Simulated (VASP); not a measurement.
SiO2:

```
Si O
1.0
     2.82541    0.00000    0.00000
     0.00000    2.82541    0.00000
     0.00000    0.00000    8.18889
Si O
2 4
Cartesian
  1.4127 1.4127 4.0944
  0.0000 0.0000 0.0000
  0.0000 1.4127 4.9301
  1.4127 0.0000 7.3533
  1.4127 0.0000 3.2588
  0.0000 1.4127 0.8356
```

Base run:

* Program: VASP 6.6.1
* Functional: HSE06
* Potentials or basis: VASP PAW PBE potentials, release 64 (Si, O)
* Cutoff: 520 eV
* k mesh: 6 × 6 × 2
* Occupations: gaussian, width 0.01 eV
* Spin: no spin polarisation

Its results: band gap on the k mesh 7.15 eV (least direct gap 7.48 eV); pressure 0.2 GPa; largest force 0.128 eV/Å.

The run is repeated on the same cell with these changes: functional from HSE06 to PBE0. What comes out?

Band gap on the k mesh 7.93 eV (least direct gap 8.25 eV); pressure 0.0 GPa; largest force 0.133 eV/Å.

Caveats: the PAW data sets were made with another functional, which shifts forces and pressure a little.

A k mesh can miss the band edges.

Wall-clock times with 6 atoms in the input: PBE0 single point, 9.9 min; HSE06 single point, 10 min. They ran on 2 MPI ranks of Intel Xeon Platinum 8275CL (Skylake/Cascade Lake). This isn't a like-for-like benchmark. The hosts were shared with other jobs, which can slow a run.
